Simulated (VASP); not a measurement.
Input of a VASP 6.6.1 run:

INCAR

```
SYSTEM = PtS2
  PREC = Accurate
  ENCUT = 570
  EDIFF = 1E-6
  ISMEAR = -1
  SIGMA = 0.02
  LREAL = .False.
  LASPH = .True.
  NELM = 120
  ALGO = Normal
  ISIF = 2
  LWAVE = .False.
  LCHARG = .True.
  LELF = .True.
  LVHAR = .True.
  NBANDS = 22
  GGA_COMPAT = .False.
```

KPOINTS

```
regular mesh
0
Gamma
  6 6 6
  0 0 0
```

POSCAR

```
PtS2
1.0
    0.0000000000      2.9757935506      2.9757935506
    2.9757935506      0.0000000000      2.9757935506
    2.9757935506      2.9757935506      0.0000000000
Pt S
1 2
Direct
    0.0000000000      0.0000000000      0.0000000000
    0.2500000000      0.2500000000      0.2500000000
    0.7500000000      0.7500000000      0.7500000000
```

Potentials or basis: VASP PAW LDA potentials, release 64 (Pt_sv_GW, S).

The run is started by

```sh
$ cat potpaw_LDA.64/Pt_sv_GW/POTCAR potpaw_LDA.64/S/POTCAR > POTCAR
$ mpirun -np 1 vasp_std > vasp.out
```

Q: What does it give for the band gap on the k mesh?

A: Zero (bands 15 and 16 overlap by 0.56 eV).

Q: Predict the pressure.

A: -6.9 GPa.

Caveat: the cell stands under tension; the structure was generated, so it needn't be the stable form of PtS2; spin-orbit coupling is left out, which moves the levels of the heavy elements.

Run time: the LDA single point behind this (3 atoms in its input) took 24 s of wall time on one MPI rank of AMD EPYC 7R13 (Zen 3). The host was shared with other jobs.
